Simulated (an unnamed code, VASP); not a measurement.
**Cu in VASP and in the unnamed code**

POSCAR

```
Cu
1.0
    0.0000000000      1.8176173557      1.8176173557
    1.8176173557      0.0000000000      1.8176173557
    1.8176173557      1.8176173557      0.0000000000
Cu
1
Direct
    0.0000000000      0.0000000000      0.0000000000
```

Contents of INCAR.step1:

```
PREC = Accurate ; ENCUT = 520
EDIFF = 1E-5 ; ISMEAR = 0
SIGMA = 0.05 ; LREAL = F
LASPH = T ; NELM = 60
ALGO = Normal ; ISIF = 2
LWAVE = T ; LCHARG = F
GGA = PE ; NBANDS = 12
KPAR = 2
```

The input INCAR.step2:

```
PREC = Accurate ; ENCUT = 520
EDIFF = 1E-6 ; ISMEAR = 0
SIGMA = 0.05 ; LREAL = F
LASPH = T ; NELM = 60
ALGO = Normal ; ISIF = 2
LWAVE = F ; LCHARG = F
GGA = PE ; LHFCALC = T
HFSCREEN = 0.2079 ; PRECFOCK = Normal
ISTART = 1 ; NBANDS = 12
KPAR = 2
```

Contents of KPOINTS:

```
regular mesh
0
Gamma
  10 10 10
```

Input for the unnamed code:

```yaml
crystal:
  lattice:
    - [0.0, 1.8176173557, 1.8176173557]
    - [1.8176173557, 0.0, 1.8176173557]
    - [1.8176173557, 1.8176173557, 0.0]
  atoms:
    - { symbol: Cu, position: [0.0, 0.0, 0.0] }
basis:
  ecutwfc: 600
  ecutrho_ratio: 5
kpoints:
  mp_grid: { grid: [10, 10, 10] }
  band_path:
    path:
      - [[0.0, 0.0, 0.0], [0.5, 0.0, 0.5], [0.625, 0.25, 0.625]]
      - [[0.375, 0.375, 0.75], [0.0, 0.0, 0.0], [0.5, 0.5, 0.5], [0.5, 0.25, 0.75], [0.5, 0.0, 0.5]]
    npoints: 4
hamiltonian:
  xc: hse06
scf:
  occupations: { method: gaussian, width: 0.05 }
  n_extra_bands: 7
output:
  forces: true
  stress: true
  eigenvalues: true
  populations: true
  dos: { projected: true, de: 0.02 }
  bader: false
```

Alike in both runs: task single point; functional HSE06; k mesh 10 × 10 × 10; occupations gaussian, width 0.05 eV; no spin polarisation.

```csv
,VASP,unnamed code
version,VASP 6.6.1,unnamed code
potentials or method,"VASP PAW PBE potentials, release 64 (Cu)","scalar-relativistic, plane waves, PAW"
plane-wave cutoff (eV),520,600
valence electrons in the cell,11,19
```

```tsv
	VASP	unnamed code	unnamed code less VASP
gap on the k mesh at the Fermi level (eV)	none	none	-
pressure (GPa)	-0.1	-0.2	-0.08
```

A gap of «none» marks a metal or a gap that the smearing closes. VASP's potentials hold 11 valence electrons a cell and the unnamed code's 19, so a difference there can come from the potentials and not from the codes. The unnamed code's warnings: filled band counts differ across k points, stress exchange threshold loose, stress scf threshold loose.
